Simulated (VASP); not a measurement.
# ZrMo59S119 (a cell with a defect) in VASP: further runs

ZrMo59S119 (a cell with a defect) is run at these levels: PBE; tasks: single point.

Program: VASP 6.6.1. These are calculated values, not measurements. Logs are shortened: lines on timing, memory, paths and dates and some standing lists are left out, and cuts for length are marked.

## Step 1: The cell of the first run

The cell holds a defect, 179 atoms: a = 15.612 Å, b = 16.224 Å, c = 12.083 Å, α = 90.00°, β = 90.00°, γ = 90.00°.

## Step 2: Single point, PBE

File INCAR:

```
SYSTEM = ZrMo59S119
PREC = Accurate
ENCUT = 400
EDIFF = 1E-6
ISMEAR = -1
SIGMA = 0.01
LREAL = Auto
LASPH = .TRUE.
NELM = 120
ALGO = Normal
ISIF = 2
LWAVE = .FALSE.
LCHARG = .FALSE.
GGA = PE
NBANDS = 871
GGA_COMPAT = .FALSE.
LUSENCCL = .FALSE.
```

File KPOINTS:

```
Automatic mesh
0
G
  1 1 1
  0 0 0
```

File POSCAR:

```
ZrMo59S119
1.0
   15.6116446600      0.0000001400      0.0000000000
   -0.0000001500     16.2240970400      0.0000000000
    0.0000000000      0.0000000000     12.0827026900
Mo S Zr
59 119 1
Direct
   -0.0007768539      0.2217036172      0.2498420327
    0.1000735055      0.0543680171      0.2498362392
   -0.0002455848      0.1111562632      0.7499466992
    0.0994669092      0.2777279977      0.7499692935
   -0.0005023120      0.5555991176      0.2498537850
    0.0973199872      0.3874463997      0.2499528522
[... 171 lines left out ...]
    0.9027543509      0.9452201152      0.1191208653
    0.6083092006      0.5509707500      0.2566224693
```

Potentials or basis: VASP PAW PBE potentials, release 64 (Mo_sv, S, Zr_sv).

Command:

```bash
$ cat potpaw_PBE.64/Mo_sv/POTCAR potpaw_PBE.64/S/POTCAR potpaw_PBE.64/Zr_sv/POTCAR > POTCAR
$ mpirun -np 1 vasp_gam > vasp.out
```

OUTCAR:

```text
SYSTEM = ZrMo59S119
   PREC = Accurate
   ENCUT = 400
   EDIFF = 1E-6
   ISMEAR = -1
   LREAL = Auto
   LASPH = .TRUE.
   NELM = 120
   ISIF = 2
   GGA = PE

 ion  position               nearest neighbor table
   1  0.999  0.222  0.250-  63 2.38  67 2.38  66 2.39  62 2.39 158 2.40 162 2.40  49 3.09   6 3.09
                            13 3.10  48 3.10  53 3.14   2 3.14
   2  0.100  0.054  0.250-  86 2.38  90 2.38  79 2.39  83 2.39  66 2.40  62 2.40  13 3.09   9 3.09
                            49 3.10  14 3.11  21 3.12   1 3.14
   3  1.000  0.111  0.750- 156 2.39 160 2.39  60 2.39  64 2.39  65 2.39  61 2.39   4 3.12  59 3.12
                            15 3.12  50 3.12  51 3.13  12 3.13
   4  0.099  0.278  0.750-  64 2.39  60 2.39  88 2.39  84 2.39  69 2.39  73 2.39   3 3.12  19 3.12
                            51 3.12   7 3.12  16 3.12  15 3.12
   5  0.999  0.556  0.250- 166 2.38  71 2.38  75 2.39 170 2.39  74 2.40  70 2.40  17 3.06  52 3.07
                            57 3.11  10 3.12  53 3.12   6 3.13
   6  0.097  0.387  0.250-  94 2.38  98 2.38  63 2.39  67 2.39  70 2.39  74 2.39   1 3.09  53 3.10
                            18 3.11  17 3.12   5 3.13  13 3.14
   7  1.000  0.444  0.750-  69 2.39  72 2.39  68 2.39  73 2.39 164 2.39 168 2.39  51 3.12  19 3.12
                            54 3.12   4 3.12  55 3.12   8 3.12
   8  0.100  0.611  0.750-  92 2.39  96 2.39  77 2.39  81 2.39  68 2.39  72 2.39  11 3.12  19 3.12
                            23 3.12  55 3.12   7 3.12  20 3.13
   9  0.002  0.889  0.250-  83 2.38  79 2.38  78 2.39  82 2.39 178 2.39 174 2.39   2 3.09  57 3.10
[... 25 lines left out ...]
  22  0.304  0.720  0.251- 102 2.39 106 2.40 125 2.43  95 2.43  99 2.43 129 2.43  29 3.09  34 3.10
                            33 3.16  10 3.16  17 3.16  21 3.17
  23  0.200  0.778  0.750- 104 2.39  81 2.39 101 2.39 100 2.39  77 2.39 105 2.39  24 3.12   8 3.12
                            20 3.12  12 3.12  35 3.12  11 3.13
  24  0.300  0.944  0.750- 123 2.39 127 2.39 100 2.39  89 2.39 104 2.39  85 2.39  23 3.12  12 3.12
                            15 3.12  27 3.12  36 3.12  35 3.13
  25  0.398  0.220  0.250- 114 2.38 110 2.38 111 2.39 115 2.39  87 2.40  91 2.40  18 3.08  14 3.08
                            26 3.09  30 3.10  13 3.13  37 3.16
  26  0.500  0.057  0.250- 126 2.37 130 2.37 137 2.39 133 2.39 114 2.39 110 2.39  37 3.09  25 3.09
                            44 3.10  33 3.11  14 3.14  38 3.15
  27  0.400  0.111  0.750- 108 2.39  89 2.39 112 2.39 113 2.39 109 2.39  85 2.39  36 3.12  16 3.12
                            28 3.12  39 3.12  24 3.12  15 3.12
  28  0.500  0.278  0.750- 117 2.39 135 2.39 120 2.39 112 2.39 131 2.39 108 2.39  31 3.12  39 3.12
                            27 3.12  40 3.12  16 3.12  42 3.12
  29  0.381  0.544  0.256- 122 2.18  95 2.32 118 2.36  99 2.37 121 2.40  17 2.89  18 2.93  22 3.09
                            30 3.14 179 3.56
  30  0.496  0.386  0.250- 115 2.38 111 2.38 121 2.39 118 2.39 145 2.42 141 2.43  25 3.10  18 3.12
                            37 3.12  29 3.14  41 3.17 179 3.20
  31  0.400  0.445  0.750- 117 2.39 120 2.39  97 2.39  93 2.40 116 2.40 119 2.40  20 3.11  28 3.12
                            42 3.12  19 3.12  32 3.13  16 3.13
  32  0.500  0.611  0.750- 139 2.39 143 2.39 124 2.39 116 2.39 128 2.39 119 2.39  42 3.12  35 3.12
                            43 3.12  20 3.12  31 3.13  46 3.13
  33  0.399  0.892  0.251- 103 2.38 107 2.38 129 2.40 126 2.41 130 2.41 125 2.41  34 2.89  14 3.07
                            21 3.08  26 3.11  22 3.16  44 3.22
  34  0.501  0.744  0.256- 122 2.18 125 2.32 149 2.36 129 2.37 153 2.40  33 2.89  44 2.93  22 3.10
                            45 3.15 179 3.55
  35  0.400  0.778  0.750- 101 2.39 105 2.39 127 2.39 123 2.39 128 2.40 124 2.40  46 3.12  32 3.12
                            23 3.12  24 3.13  36 3.13  20 3.13
  36  0.500  0.945  0.750- 147 2.39 151 2.39 123 2.39 127 2.39 109 2.39 113 2.39  27 3.12  39 3.12
                            47 3.12  24 3.12  46 3.12  35 3.13
  37  0.600  0.221  0.250- 133 2.38 137 2.38 111 2.39 115 2.39 134 2.39 138 2.39  41 3.08  26 3.09
                            38 3.10  30 3.12  48 3.13  25 3.16
  38  0.702  0.058  0.250- 150 2.38 154 2.38 161 2.39 157 2.39 133 2.40 137 2.40  44 3.05  48 3.08
                            37 3.10  49 3.11  56 3.12  26 3.15
  39  0.600  0.112  0.750- 136 2.39 109 2.39 132 2.39 131 2.39 113 2.39 135 2.39  40 3.12  36 3.12
                            28 3.12  27 3.12  50 3.12  47 3.12
  40  0.700  0.278  0.750- 140 2.39 131 2.39 135 2.39 144 2.39 159 2.39 155 2.39  39 3.12  54 3.12
                            51 3.12  42 3.12  28 3.12  50 3.12
  41  0.699  0.386  0.250- 134 2.38 138 2.38 165 2.40 169 2.40 145 2.42 141 2.42 179 3.03  37 3.08
                            48 3.09  53 3.12  30 3.17  52 3.23
  42  0.600  0.445  0.750- 144 2.39 117 2.39 140 2.39 120 2.39 143 2.40 139 2.40  32 3.12  31 3.12
                            40 3.12  43 3.12  28 3.12  54 3.12
  43  0.700  0.611  0.750- 167 2.39 148 2.39 163 2.39 152 2.39 143 2.40 139 2.40  32 3.12  46 3.12
[... 150 lines left out ...]
 177  0.803  0.780  0.120-  45 2.39  56 2.39  57 2.39
 178  0.903  0.945  0.119-  56 2.38  49 2.39   9 2.39
 179  0.608  0.551  0.257- 122 2.29 141 2.44 142 2.44 145 2.48 146 2.48  41 3.03  52 3.04  30 3.20
                            45 3.20  34 3.55  29 3.56

  LATTYP: Found a simple orthorhombic cell.
 ALAT       =    12.0827026900
 B/A-ratio  =     1.2920656132
 C/A-ratio  =     1.3427539729

  Lattice vectors:

 A1 = (   0.0000000000,   0.0000000000,  12.0827026900)
 A2 = (  15.6116446600,   0.0000001400,   0.0000000000)
 A3 = (  -0.0000001500,  16.2240970400,   0.0000000000)

Analysis of symmetry for initial positions (statically):
[... 40 lines left out ...]
     0.000000000  0.000000000 12.082702690     0.000000000 -0.000000000  0.082762940

  length of vectors
    15.611644660 16.224097040 12.082702690     0.064054750  0.061636712  0.082762940

  position of ions in fractional coordinates (direct lattice)
     0.999223146  0.221703617  0.249842033
     0.100073505  0.054368017  0.249836239
     0.999754415  0.111156263  0.749946699
     0.099466909  0.277727998  0.749969294
     0.999497688  0.555599118  0.249853785
     0.097319987  0.387446400  0.249952852
[... 103 lines left out ...]
     0.399420186  0.110144801  0.380630486
     0.498449088  0.274763268  0.379436548
   k-points           NKPTS =      1   k-points in BZ     NKDIM =      1   number of bands    NBANDS=    871
   number of dos      NEDOS =    301   number of ions     NIONS =    179
   total plane-waves  NPLWV = 933120
   dimension x,y,z NGX =   108 NGY =  108 NGZ =   80
   dimension x,y,z NGXF=   216 NGYF=  216 NGZF=  160
   ions per type =              59 119   1
   NGX,Y,Z   is equivalent  to a cutoff of  11.50, 11.07, 11.01 a.u.
   NGXF,Y,Z  is equivalent  to a cutoff of  23.00, 22.13, 22.01 a.u.
 SYSTEM =  ZrMo59S119
   PREC   = accura    normal or accurate (medium, high low for compatibility)
   ISTART =      0    job   : 0-new  1-cont  2-samecut
   ICHARG =      2    charge: 1-file 2-atom 10-const
   ISPIN  =      1    spin polarized calculation?
   LNONCOLLINEAR =      F non collinear calculations
   LSORBIT =      F    spin-orbit coupling
   LASPH  =      T    aspherical Exc in radial PAW
   ENCUT  =  400.0 eV  29.40 Ry    5.42 a.u.  25.46 26.46 19.70*2*pi/ulx,y,z
   NELM   =    120;   NELMIN=  2; NELMDL= -5     # of ELM steps
   EDIFF  = 0.1E-05   stopping-criterion for ELM
   LREAL  =      T    real-space projection
   EDIFFG = 0.1E-04   stopping-criterion for IOM
   NSW    =      0    number of steps for IOM
[... 5 lines left out ...]
   TEBEG  =    0.0;   TEEND  =   0.0 temperature during run
   PSTRESS=    0.0 pullay stress
   NELECT =    1552.0000    total number of electrons
   NUPDOWN=      -1.0000    fix difference up-down
   EMIN   =  10.00;   EMAX   =-10.00  energy-range for DOS
   EFERMI =   0.00;   METHOD = LEGACY
   ISMEAR =    -1;   SIGMA  =   0.01  broadening in eV -4-tet -1-fermi 0-gaus
   EFERMI_NEDOS =   21; number of points for ismear=-14 and -15
   IALGO  =     38    algorithm
   IMIX   =      4    mixing-type and parameters
     AMIX     =   0.40;   BMIX     =  1.00
     AMIX_MAG =   1.60;   BMIX_MAG =  1.00
  volume/ion in A,a.u.               =      17.10       115.38
  Fermi-wavevector in a.u.,A,eV,Ry     =   1.305512  2.467061 23.189259  1.704362
  Thomas-Fermi vector in A             =   2.436376
   LORBIT       =      0    0 simple, 1 ext, 2 COOP (PROOUT), +10 PAW based schemes
   GGA     = PE    functional components
   LHFCALC =     F    Hartree Fock is set to
   AEXX    =    0.0000 exact exchange contribution
   IVDW    =     0    specifies the selected vdW correction
   LEPSILON=     F    determine dielectric tensor
   LRPA    =     F    only Hartree local field effects (RPA)
 non-spin polarized calculation
  energy-cutoff  :      400.00
  volume of cell :     3060.37
 maximum number of plane-waves:     27791
 NGX is ok and might be reduce to   108
   NGX = 51   NGY = 53   NGZ = 39

 number of electron    1552.0000416 magnetization

 Free energy of the ion-electron system (eV)
  ---------------------------------------------------
  ext. energy  EPLUGINS =         0.00000000
  ---------------------------------------------------
  free energy    TOTEN  =     -1292.84751165 eV

  energy without entropy =    -1292.84750058  energy(sigma->0) =    -1292.84750612

 E-fermi :   8.1540     XC(G=0): -11.0703

 val. band max:        8.0475771878   @ k =   0.0000   0.0000   0.0000
 cond. band min:       8.2605100865   @ k =   0.0000   0.0000   0.0000
 fundamental gap:      0.2129328987
 Fermi energy:         8.1540436424

 k-point     1 :       0.0000    0.0000    0.0000
  band No.  band energies     occupation
      1     -53.5429      2.00000
      2     -53.4136      2.00000
      3     -53.4047      2.00000
      4     -53.4035      2.00000
      5     -53.4022      2.00000
      6     -53.3889      2.00000
[... 780 lines left out ...]
    787       9.1492      0.00000
    788       9.2044      0.00000
 [bands above 788 left out]

------------------------ aborting loop because EDIFF is reached ----------------------------------------

  FORCE on cell =-STRESS in cart. coord.  units (eV):
  Direction    XX          YY          ZZ          XY          YZ          ZX
  --------------------------------------------------------------------------------------
  -------------------------------------------------------------------------------------
  Total      142.3523789    146.3602925     94.2576167      3.4808797      0.2514820     -0.3888113
  in kB       74.5250077     76.6232500     49.3462045      1.8223270      0.1316571     -0.2035524
  external PRESSURE =      66.8314874 kB  Pullay stress =       0.0000000 kB

 VOLUME and BASIS-vectors are now :
 -----------------------------------------------------------------------------
  energy-cutoff  :      400.00
  volume of cell :     3060.37
      direct lattice vectors                 reciprocal lattice vectors
    15.611644660  0.000000140  0.000000000     0.064054750  0.000000001 -0.000000000
    -0.000000150 16.224097040  0.000000000    -0.000000001  0.061636712  0.000000000
     0.000000000  0.000000000 12.082702690     0.000000000 -0.000000000  0.082762940

 POSITION                                       TOTAL-FORCE (eV/Angst)
 -----------------------------------------------------------------------------------
     15.59952      3.59694      3.01877         0.005049      0.004545     -0.002615
      1.56231      0.88207      3.01870        -0.001749      0.007807     -0.002625
     15.60781      1.80341      9.06138        -0.000682      0.000668     -0.000146
      1.55284      4.50589      9.06166         0.003149     -0.000534      0.000823
     15.60380      9.01409      3.01891         0.006574      0.001654     -0.002479
      1.51933      6.28597      3.02011         0.020556      0.008223      0.002670
[... 171 lines left out ...]
     14.09348     15.33534      1.43930        -0.012009     -0.005920      0.010607
      9.49671      8.93900      3.10069         0.105633     -0.028658      0.295279
 -----------------------------------------------------------------------------------
    total drift:                                0.005003     -0.002548      0.000774

  FREE ENERGIE OF THE ION-ELECTRON SYSTEM (eV)
  ---------------------------------------------------
  free  energy   TOTEN  =     -1292.8475116544 eV

  energy  without entropy=    -1292.8475005761  energy(sigma->0) =    -1292.84750612
```

Run time: 4.6 min. Hardware: 1 × NVIDIA H100 80GB with 1 thread of AMD EPYC 7R13 (Zen 3), shared host; peak memory 2.5 GiB.

Results:

```
Free energy   : -1292.8475 eV
Pressure      : 6.7 GPa
Largest force : 2.506 eV/Å
```

Caveat: the k points lie up to 0.52 Å⁻¹ apart.

(Continued in part 2 of 2.)
